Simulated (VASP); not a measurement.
Input of a VASP 6.6.1 run:

INCAR

```
ALGO = Normal ; EDIFF = 1E-6
ENCUT = 600 ; GGA = PS
GGA_COMPAT = False ; ISIF = 2
ISMEAR = 0 ; LASPH = True
LCHARG = False ; LREAL = False
LWAVE = False ; NBANDS = 56
NELM = 120 ; PREC = Accurate
SIGMA = 0.1
```

File KPOINTS:

```
k-points
0
Gamma
  4 4 4
```

Contents of POSCAR:

```
Zr3SiO8
1.0
    5.1247400601      0.0000000000      0.0000000000
    0.0000000000      5.1815485682      0.0000000000
   -0.8814259939      0.0000000000      5.2341712210
Si Zr O
1 3 8
Direct
    0.2761357800      0.4580646800      0.7079073300
    0.7238642200      0.9580646800      0.7920926700
    0.7238642200      0.5419353200      0.2920926700
    0.2761357800      0.0419353200      0.2079073300
    0.4479978200      0.7425259500      0.9785779900
    0.5520021800      0.2425259500      0.5214220100
    0.5520021800      0.2574740500      0.0214220100
    0.4479978200      0.7574740500      0.4785779900
    0.0683607800      0.3307588800      0.3462527800
    0.9316392200      0.8307588800      0.1537472200
    0.9316392200      0.6692411200      0.6537472200
    0.0683607800      0.1692411200      0.8462527800
```

Potentials or basis: VASP PAW PBE potentials, release 64 (Si, Zr_sv, O).

Command:

```sh
$ cat potpaw_PBE.64/Si/POTCAR potpaw_PBE.64/Zr_sv/POTCAR potpaw_PBE.64/O/POTCAR > POTCAR
$ mpirun -np 1 vasp_std > vasp.out
```

What does it give for the band gap on the k mesh?

1.67 eV (least direct gap 1.75 eV).

What does it give for the largest force?

2.930 eV/Å.

Estimate the pressure.

-11.1 GPa.

Stress tensor (GPa, compression positive):
```
-11.80  -1.19  -0.37
 -1.19 -11.46  -0.17
 -0.37  -0.17 -10.08
```

Caveat: the cell stands under tension; the PAW data sets were made with another functional, which shifts forces and pressure a little. A k mesh can miss the band edges.

The PBEsol single point behind this (12 atoms in its input) took 5.6 min (wall time) on one MPI rank of virtual AMD Turin. The host was shared with other jobs, which can slow a run.
